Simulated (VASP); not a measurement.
Input of a VASP 6.6.1 run:

Contents of POSCAR:

```
Sn
1.0
    0.0000000000      3.2844597792      3.3028527539
    3.2844597792      0.0000000000      3.3028527539
    3.2844597792      3.2844597792      0.0000000000
Sn
2
Direct
    0.0000000000      0.0000000000      0.0000000000
    0.2500000000      0.2500000000      0.2500000000
```

File INCAR.step1:

```
PREC     = Accurate       # precision mode
ENCUT    = 520            # plane-wave cutoff, eV
ISMEAR   = -1             # smearing method
SIGMA    = 0.02           # smearing width, eV
LREAL    = False          # projectors in reciprocal space
LASPH    = True           # aspherical terms in the spheres
NELM     = 80             # most SCF steps
NBANDS   = 21             # bands
GGA      = PE             # functional
ALGO     = Normal         # electronic algorithm
EDIFF    = 1E-4           # SCF threshold, eV
LWAVE    = True           # write WAVECAR
LCHARG   = False          # write CHGCAR
```

Contents of INCAR.step2:

```
PREC     = Accurate       # precision mode
ENCUT    = 520            # plane-wave cutoff, eV
EDIFF    = 1E-7           # SCF threshold, eV
ISMEAR   = -1             # smearing method
SIGMA    = 0.02           # smearing width, eV
LREAL    = False          # projectors in reciprocal space
LASPH    = True           # aspherical terms in the spheres
NELM     = 80             # most SCF steps
ALGO     = Normal         # electronic algorithm
ISIF     = 2              # what is computed and relaxed
LWAVE    = False          # write WAVECAR
LCHARG   = False          # write CHGCAR
METAGGA  = R2SCAN         # meta-GGA
LMIXTAU  = True         
NBANDS   = 21             # bands
ISTART   = 1
```

Contents of KPOINTS:

```
Automatic mesh
0
Gamma
  6 6 6
```

Potentials or basis: VASP PAW PBE potentials, release 64 (Sn_d).

Command:

```bash
$ cat potpaw_PBE.64/Sn_d/POTCAR > POTCAR
$ cp INCAR.step1 INCAR
$ mpirun -np 1 vasp_std > vasp.out
$ cp INCAR.step2 INCAR
$ mpirun -np 1 vasp_std > vasp.out
```

(1) Estimate the pressure.

(2) Predict the band gap on the k mesh.

Results:

(1) -0.3 GPa.

(2) zero (filled and empty bands touch).

Caveat: the cell differs from its parent crystal (uniaxial z strain +0.6%); the PAW data sets were made with another functional, which shifts forces and pressure a little; spin-orbit coupling is left out, which moves the levels of the heavy elements.

The r2SCAN single point behind this (2 atoms in its input) needed 2.3 min of wall time on one MPI rank of Intel Xeon Platinum 8259CL (Skylake/Cascade Lake). The host was shared with other jobs, which can slow a run.
